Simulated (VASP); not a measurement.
Runs of VASP 6.6.1 on BP. The structure is that of space group F-43m (No. 216), or close to it. The cells are those of the table. 

| task | cell | k mesh | smearing | gap on the mesh (eV) | pressure (GPa) |
| --- | --- | --- | --- | --- | --- |
| single point | a = 3.240 Å, angles 60.0°, 2 atoms | 10 × 10 × 10 | gaussian 0.02 eV | 1.48 | (c) |
| single point | a = 3.109 Å, angles 60.0°, 2 atoms | 10 × 10 × 10 | gaussian 0.02 eV | 1.32 | 18.4 |
| single point | a = 3.208 Å, angles 60.0°, 2 atoms | 10 × 10 × 10 | gaussian 0.02 eV | (d) | -0.5 |
| relaxation of cell and atoms | relaxed from a = 3.209 Å, angles 60.0°, 2 atoms | 10 × 10 × 10 | gaussian 0.02 eV | 1.44 | 0.0 |
| single point | a = 3.209 Å, angles 60.0°, 2 atoms | 6 × 6 × 6 | gaussian 0.1 eV | 1.54 | -0.6 |
| single point | a = 3.175 Å, angles 60.0°, 2 atoms | 10 × 10 × 10 | gaussian 0.02 eV | (a) | (b) |
| single point | a = 3.271 Å, angles 60.0°, 2 atoms | 10 × 10 × 10 | gaussian 0.02 eV | 1.52 | -9.3 |

Alike in all rows: level r2SCAN; potentials or basis VASP PAW PBE potentials, release 64 (B, P); no spin polarisation; cutoff (eV) 550.

Problem. Fill in the values left out.

Solution. (a) 1.40; (b) 4.9; (c) -5.2; (d) 1.45.

Caveats: the PAW data sets were made with another functional, which shifts forces and pressure a little; the cell stands under tension (at least some runs); the cell stands under pressure (at least some runs).

A k mesh can miss the band edges.

Wall-clock times with 2 atoms in the input: r2SCAN single point (6 runs), 50 s to 1.9 min each; r2SCAN cell relaxation, 3.7 min. They ran on one MPI rank of Intel Xeon 8259CL. Launch command: `mpirun -np 1 vasp_std > vasp.out`. Each time covers all that its run computed. The hosts were shared with other jobs.
